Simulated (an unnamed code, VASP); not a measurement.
Te2W in VASP and in the unnamed code

File INCAR:

```
SYSTEM = Te2W
PREC     = Accurate       ! precision mode
ENCUT    = 400            ! plane-wave cutoff, eV
EDIFF    = 1E-6           ! SCF threshold, eV
ISMEAR   = 0              ! smearing method
SIGMA    = 0.04           ! smearing width, eV
LREAL    = .False.        ! projectors in reciprocal space
LASPH    = .True.         ! aspherical terms in the spheres
NELM     = 120            ! most SCF steps
ALGO     = Normal         ! electronic algorithm
ISIF     = 2              ! what is computed and relaxed
LWAVE    = .False.        ! write WAVECAR
LCHARG   = .False.        ! write CHGCAR
LDIPOL   = .True.       
IDIPOL   = 3            
DIPOL    = 0.5 0.5 0.377
GGA      = PS             ! functional
IVDW     = 12             ! dispersion correction
NBANDS   = 20             ! bands
GGA_COMPAT= .False.      
NELMDL   = -8
```

KPOINTS

```
Automatic mesh
0
Gamma
  12 12 1
  0 0 0
```

File POSCAR:

```
Te2W
1.0
    3.4211014305      0.0000000000      0.0000000000
   -1.7105507153      2.9627607477      0.0000000000
    0.0000000000      0.0000000000     25.1800000000
Te W
2 1
Direct
    0.6666666667      0.3333333333      0.3044076126
    0.6666666667      0.3333333333      0.4501096529
    0.3333333333      0.6666666667      0.3772458303
```

Input for the unnamed code:

```yaml
crystal:
  lattice:
    - [3.4211014305, 0.0, 0.0]
    - [-1.7105507153, 2.9627607477, 0.0]
    - [0.0, 0.0, 25.18]
  atoms:
    - { symbol: Te, position: [0.6666666667, 0.3333333333, 0.3044076126] }
    - { symbol: W, position: [0.3333333333, 0.6666666667, 0.3772458303] }
    - { symbol: Te, position: [0.6666666667, 0.3333333333, 0.4501096529] }
basis:
  ecutwfc: 420
kpoints:
  mp_grid: { grid: [12, 12, 1] }
hamiltonian:
  xc: pbesol
  dispersion: d3bj
  pseudopotentials: { kind: paw, paw: { folder: soft_1 } }
scf:
  occupations: { method: gaussian, width: 0.04 }
  n_extra_bands: 7
  max_iter: 160
output:
  forces: true
  eigenvalues: true
  write_density: true
  write_potential: true
  elf: true
  volumetric_format: npy
efield:
  axis: 3
  dipole_correction: true
```

Alike in both runs: task single point; functional PBEsol; dispersion D3(BJ); k mesh 12 × 12 × 1; occupations gaussian, width 0.04 eV; no spin polarisation.

```csv
,VASP,unnamed code
version,VASP 6.6.1,unnamed code
potentials or method,"VASP PAW PBE potentials, release 64 (Te, W_sv), cutoff 400 eV","scalar-relativistic, plane waves, PAW"
valence electrons in the cell,26,46
```

|  | VASP | unnamed code | unnamed code less VASP |
| --- | --- | --- | --- |
| gap on the k mesh at the Fermi level (eV) | 1.29 | 1.29 | -0.004 |
| least direct gap on the mesh (eV) | 1.46 | 1.47 | +0.006 |
| rms of the force components (eV/Å) | 0.032 | 0.013 | -0.0187 |

VASP's potentials were made for PBE, not for PBEsol, and the unnamed code warns of the same on its side. VASP's potentials hold 26 valence electrons a cell and the unnamed code's 46, so a difference there can come from the potentials and not from the codes.

Neither program's run includes spin-orbit coupling.

Run times:

- unnamed code: 14 s of wall time on 2 threads of an Arm Neoverse V1, started by `dft run input.yaml --threads 2 --pin off --max-ram 5120MiB --backend cpu --events-out ev --progress --plain --runs-dir out`.

Each run was timed once on a host shared with other jobs, which can slow it. A time includes anything else that the run computed. The unnamed code was a development build. These times show the scale of the cost.
